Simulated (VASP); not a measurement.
# PbSe (Fm-3m) in VASP: further runs

Runs on PbSe. Level: LDA. Tasks: single point.

All numbers are computed with VASP 6.6.1; they aren't measurements. Logs are shortened: lines on timing, memory, paths and dates and some standing lists are left out, and cuts for length are marked.

**1. The cell of the first run**

The structure is cubic, space group Fm-3m (No. 225). The conventional cell has a = 6.041 Å, b = 6.041 Å, c = 6.041 Å, α = 90.00°, β = 90.00°, γ = 90.00°. Pb (site symmetry m-3m) has 6 Se at 3.02 Å within 4.0 Å. Se (site symmetry m-3m) has 6 Pb at 3.02 Å within 4.0 Å.

**2. Single point, LDA**

The input, INCAR:

```
PREC = Accurate ; ENCUT = 500
EDIFF = 1E-6 ; ISMEAR = 0
SIGMA = 0.1 ; LREAL = False
LASPH = True ; NELM = 120
ALGO = Normal ; ISIF = 2
LWAVE = False ; LCHARG = False
NBANDS = 17 ; GGA_COMPAT = False
```

The input, KPOINTS:

```
regular mesh
0
Gamma
  12 12 12
```

The input, POSCAR:

```
PbSe
1.0
    0.0000000000      3.0204942961      3.0204942961
    3.0204942961      0.0000000000      3.0204942961
    3.0204942961      3.0204942961      0.0000000000
Pb Se
1 1
Direct
    0.0000000000      0.0000000000      0.0000000000
    0.5000000000      0.5000000000      0.5000000000
```

Potentials or basis: VASP PAW LDA potentials, release 64 (Pb_d, Se).

Started as:

```
$ cat potpaw_LDA.64/Pb_d/POTCAR potpaw_LDA.64/Se/POTCAR > POTCAR
$ mpirun -np 1 vasp_std > vasp.out
```

OUTCAR:

```text
PREC = Accurate
   ENCUT = 500
   EDIFF = 1E-6
   ISMEAR = 0
   LREAL = False
   LASPH = True
   NELM = 120
   ISIF = 2

 ion  position               nearest neighbor table
   1  0.000  0.000  0.000-   2 3.02   2 3.02   2 3.02   2 3.02   2 3.02   2 3.02
   2  0.500  0.500  0.500-   1 3.02   1 3.02   1 3.02   1 3.02   1 3.02   1 3.02

  LATTYP: Found a face centered cubic cell.
 ALAT       =     6.0409885922

  Lattice vectors:

 A1 = (   0.0000000000,   3.0204942961,   3.0204942961)
 A2 = (   3.0204942961,   0.0000000000,   3.0204942961)
 A3 = (   3.0204942961,   3.0204942961,   0.0000000000)

Analysis of symmetry for initial positions (statically):
=====================================================================
 Subroutine PRICEL returns:
 Original cell was already a primitive cell.

 Routine SETGRP: Setting up the symmetry group for a
 face centered cubic supercell.

 Subroutine GETGRP returns: Found 48 space group operations
 (whereof 48 operations were pure point group operations)
 out of a pool of 48 trial point group operations.

The static configuration has the point symmetry O_h .

Analysis of symmetry for dynamics (positions and initial velocities):
=====================================================================
 Subroutine PRICEL returns:
 Original cell was already a primitive cell.

 Routine SETGRP: Setting up the symmetry group for a
 face centered cubic supercell.

 Subroutine GETGRP returns: Found 48 space group operations
 (whereof 48 operations were pure point group operations)
 out of a pool of 48 trial point group operations.

The dynamic configuration has the point symmetry O_h .

 Subroutine INISYM returns: Found 48 space group operations
 (whereof 48 operations are pure point group operations),
 and found     1 'primitive' translations

----------------------------------------------------------------------------------------

                                     Primitive cell

  volume of cell :      55.1143

  direct lattice vectors                    reciprocal lattice vectors
     0.000000000  3.020494296  3.020494296    -0.165535820  0.165535820  0.165535820
     3.020494296  0.000000000  3.020494296     0.165535820 -0.165535820  0.165535820
     3.020494296  3.020494296  0.000000000     0.165535820  0.165535820 -0.165535820

  length of vectors
     4.271623999  4.271623999  4.271623999     0.286716451  0.286716451  0.286716451

  position of ions in fractional coordinates (direct lattice)
     0.000000000  0.000000000  0.000000000
     0.500000000  0.500000000  0.500000000

  ion indices of the primitive-cell ions
   primitive index   ion index
                 1           1
                 2           2

----------------------------------------------------------------------------------------

 KPOINTS: regular mesh

Automatic generation of k-mesh.
 Grid dimensions read from file:
 generate k-points for:   12   12   12

 Generating k-lattice:

  Cartesian coordinates                     Fractional coordinates (reciprocal lattice)
    -0.013794652  0.013794652  0.013794652     0.083333333  0.000000000  0.000000000
     0.013794652 -0.013794652  0.013794652     0.000000000  0.083333333  0.000000000
     0.013794652  0.013794652 -0.013794652     0.000000000  0.000000000  0.083333333

  Length of vectors
     0.023893038  0.023893038  0.023893038

  Shift w.r.t. Gamma in fractional coordinates (k-lattice)
     0.000000000  0.000000000  0.000000000

 Subroutine IBZKPT returns following result:
 ===========================================

 Found     72 irreducible k-points:

 Following reciprocal coordinates:
            Coordinates               Weight
  0.000000  0.000000  0.000000      1.000000
  0.083333  0.000000  0.000000      8.000000
  0.166667  0.000000  0.000000      8.000000
  0.250000  0.000000  0.000000      8.000000
  0.333333  0.000000  0.000000      8.000000
  0.416667  0.000000  0.000000      8.000000
[... 16 lines left out ...]
  0.500000  0.166667  0.000000     24.000000
 -0.416667  0.166667  0.000000     24.000000
 [... further k-points ...]
   k-points           NKPTS =     72   k-points in BZ     NKDIM =     72   number of bands    NBANDS=     17
   number of dos      NEDOS =    301   number of ions     NIONS =      2
   total plane-waves  NPLWV =  32768
   dimension x,y,z NGX =    32 NGY =   32 NGZ =   32
   dimension x,y,z NGXF=    64 NGYF=   64 NGZF=   64
   ions per type =               1   1
   NGX,Y,Z   is equivalent  to a cutoff of  12.45, 12.45, 12.45 a.u.
   NGXF,Y,Z  is equivalent  to a cutoff of  24.91, 24.91, 24.91 a.u.
 SYSTEM =  unknown system
   PREC   = accura    normal or accurate (medium, high low for compatibility)
   ISTART =      0    job   : 0-new  1-cont  2-samecut
   ICHARG =      2    charge: 1-file 2-atom 10-const
   ISPIN  =      1    spin polarized calculation?
   LNONCOLLINEAR =      F non collinear calculations
   LSORBIT =      F    spin-orbit coupling
   LASPH  =      T    aspherical Exc in radial PAW
   ENCUT  =  500.0 eV  36.75 Ry    6.06 a.u.   7.79  7.79  7.79*2*pi/ulx,y,z
   NELM   =    120;   NELMIN=  2; NELMDL= -5     # of ELM steps
   EDIFF  = 0.1E-05   stopping-criterion for ELM
   LREAL  =      F    real-space projection
   EDIFFG = 0.1E-04   stopping-criterion for IOM
   NSW    =      0    number of steps for IOM
   IBRION =     -1    ionic relax: 0-MD 1-quasi-New 2-CG
   NFREE  =      0    steps in history (QN), initial steepest desc. (CG)
   ISIF   =      2    stress and relaxation
   ISYM   =      2    0-nonsym 1-usesym 2-fastsym
   POTIM  = 0.5000    time-step for ionic-motion
   TEBEG  =    0.0;   TEEND  =   0.0 temperature during run
   PSTRESS=    0.0 pullay stress
   NELECT =      20.0000    total number of electrons
   NUPDOWN=      -1.0000    fix difference up-down
   EMIN   =  10.00;   EMAX   =-10.00  energy-range for DOS
   EFERMI =   0.00;   METHOD = LEGACY
   ISMEAR =     0;   SIGMA  =   0.10  broadening in eV -4-tet -1-fermi 0-gaus
   EFERMI_NEDOS =   21; number of points for ismear=-14 and -15
   IALGO  =     38    algorithm
   IMIX   =      4    mixing-type and parameters
     AMIX     =   0.40;   BMIX     =  1.00
     AMIX_MAG =   1.60;   BMIX_MAG =  1.00
  volume/ion in A,a.u.               =      27.56       185.96
  Fermi-wavevector in a.u.,A,eV,Ry     =   1.167697  2.206627 18.551764  1.363516
  Thomas-Fermi vector in A             =   2.304194
   LORBIT       =      0    0 simple, 1 ext, 2 COOP (PROOUT), +10 PAW based schemes
   GGA     = CA    functional components
   LHFCALC =     F    Hartree Fock is set to
   AEXX    =    0.0000 exact exchange contribution
   IVDW    =     0    specifies the selected vdW correction
   LEPSILON=     F    determine dielectric tensor
   LRPA    =     F    only Hartree local field effects (RPA)
 non-spin polarized calculation
 Gauss-broadening in eV      SIGMA  =   0.10
  energy-cutoff  :      500.00
  volume of cell :       55.11
 maximum number of plane-waves:      1424
   NGX = 15   NGY = 15   NGZ = 15

 number of electron      20.0000005 magnetization

 Free energy of the ion-electron system (eV)
  ---------------------------------------------------
  ext. energy  EPLUGINS =         0.00000000
  ---------------------------------------------------
  free energy    TOTEN  =        -9.45694030 eV

  energy without entropy =       -9.45668309  energy(sigma->0) =       -9.45681169

 E-fermi :   5.4679     XC(G=0): -10.0242

 val. band max:        5.4555310250   @ k =   0.5000   0.0000   0.0000
 cond. band min:       5.4803421140   @ k =   0.5000   0.0000   0.0000
 fundamental gap:      0.0248110890
 Fermi energy:         5.4679365689

 k-point     1 :       0.0000    0.0000    0.0000
  band No.  band energies     occupation
      1     -11.4384      2.00000
      2     -11.4384      2.00000
      3     -11.4343      2.00000
      4     -11.4343      2.00000
      5     -11.4343      2.00000
      6      -8.5419      2.00000
[... 9 lines left out ...]
     16      11.8075      0.00000
     17      13.3138      0.00000

 k-point     2 :       0.0833    0.0000    0.0000
  band No.  band energies     occupation
      1     -11.4400      2.00000
      2     -11.4400      2.00000
      3     -11.4340      2.00000
      4     -11.4320      2.00000
      5     -11.4320      2.00000
      6      -8.4846      2.00000
[... 9 lines left out ...]
     16      11.9780      0.00000
     17      13.9936      0.00000

 k-point     3 :       0.1667    0.0000    0.0000
  band No.  band energies     occupation
      1     -11.4453      2.00000
      2     -11.4453      2.00000
      3     -11.4333      2.00000
      4     -11.4250      2.00000
      5     -11.4250      2.00000
      6      -8.3181      2.00000
[... 9 lines left out ...]
     16      12.4061      0.00000
     17      15.2546      0.00000

 k-point     4 :       0.2500    0.0000    0.0000
  band No.  band energies     occupation
      1     -11.4527      2.00000
      2     -11.4527      2.00000
      3     -11.4326      2.00000
      4     -11.4151      2.00000
      5     -11.4151      2.00000
      6      -8.0611      2.00000
[... 9 lines left out ...]
     16      13.0505      0.00000
     17      16.6634      0.00000
[... 343 lines left out ...]
      1     -11.4971      2.00000
      2     -11.4469      2.00000
      3     -11.4340      2.00000
      4     -11.4066      2.00000
      5     -11.3951      2.00000
      6      -7.4813      2.00000
[... 9 lines left out ...]
     16      15.6906      0.00000
     17      16.4828      0.00000

 k-point    23 :       0.5000    0.1667    0.0000
  band No.  band energies     occupation
      1     -11.4982      2.00000
      2     -11.4535      2.00000
      3     -11.4288      2.00000
      4     -11.4050      2.00000
      5     -11.3928      2.00000
      6      -7.2694      2.00000
[... 9 lines left out ...]
     16      15.7751      0.00000
     17      16.1514      0.00000

 k-point    24 :      -0.4167    0.1667    0.0000
  band No.  band energies     occupation
      1     -11.4926      2.00000
      2     -11.4580      2.00000
      3     -11.4254      2.00000
      4     -11.4046      2.00000
      5     -11.3958      2.00000
      6      -7.2378      2.00000
[... 9 lines left out ...]
     16      14.7575      0.00000
     17      16.8448      0.00000

 [... further k-points ...]

------------------------ aborting loop because EDIFF is reached ----------------------------------------

  FORCE on cell =-STRESS in cart. coord.  units (eV):
  Direction    XX          YY          ZZ          XY          YZ          ZX
  --------------------------------------------------------------------------------------
  -------------------------------------------------------------------------------------
  Total        0.0457115      0.0457115      0.0457115      0.0000000      0.0000000     -0.0000000
  in kB        1.3288371      1.3288371      1.3288371      0.0000000      0.0000000     -0.0000000
  external PRESSURE =       1.3288371 kB  Pullay stress =       0.0000000 kB

 VOLUME and BASIS-vectors are now :
 -----------------------------------------------------------------------------
  energy-cutoff  :      500.00
  volume of cell :       55.11
      direct lattice vectors                 reciprocal lattice vectors
     0.000000000  3.020494296  3.020494296    -0.165535820  0.165535820  0.165535820
     3.020494296  0.000000000  3.020494296     0.165535820 -0.165535820  0.165535820
     3.020494296  3.020494296  0.000000000     0.165535820  0.165535820 -0.165535820

 POSITION                                       TOTAL-FORCE (eV/Angst)
 -----------------------------------------------------------------------------------
      0.00000      0.00000      0.00000         0.000000      0.000000     -0.000000
      3.02049      3.02049      3.02049        -0.000000     -0.000000      0.000000
 -----------------------------------------------------------------------------------
    total drift:                                0.000000     -0.000000     -0.000000

  FREE ENERGIE OF THE ION-ELECTRON SYSTEM (eV)
  ---------------------------------------------------
  free  energy   TOTEN  =        -9.4569402974 eV

  energy  without entropy=       -9.4566830875  energy(sigma->0) =       -9.45681169
```

Run time: 32 s. Hardware: 1 thread of Intel Xeon (Emerald Rapids), shared host; peak memory 0.19 GiB.

What came out:

| Property | Result |
| --- | --- |
| Free energy | -9.4569 eV |
| Pressure | 0.1 GPa |
| Band gap on the k mesh | 0.02 eV |

Levels at points of the mesh, in eV from the valence-band top:
```csv
k point,band 6,band 7,band 8,band 9,band 10,band 11,band 12,band 13,band 14,band 15
"(0.00, 0.00, 0.00)",-14.00,-6.36,-2.09,-2.09,-2.09,4.65,4.65,4.65,6.35,6.35
"(0.50, 0.00, 0.00)",-12.82,-9.13,-1.64,-1.64,0.00,0.02,1.48,1.48,8.42,10.08
"(0.50, 0.50, 0.00)",-12.38,-7.56,-5.39,-3.54,-3.54,3.41,5.62,5.62,6.08,11.39
```

Caveat: spin-orbit coupling is left out, which moves the levels of the heavy elements.

[end of part 1 of 2]
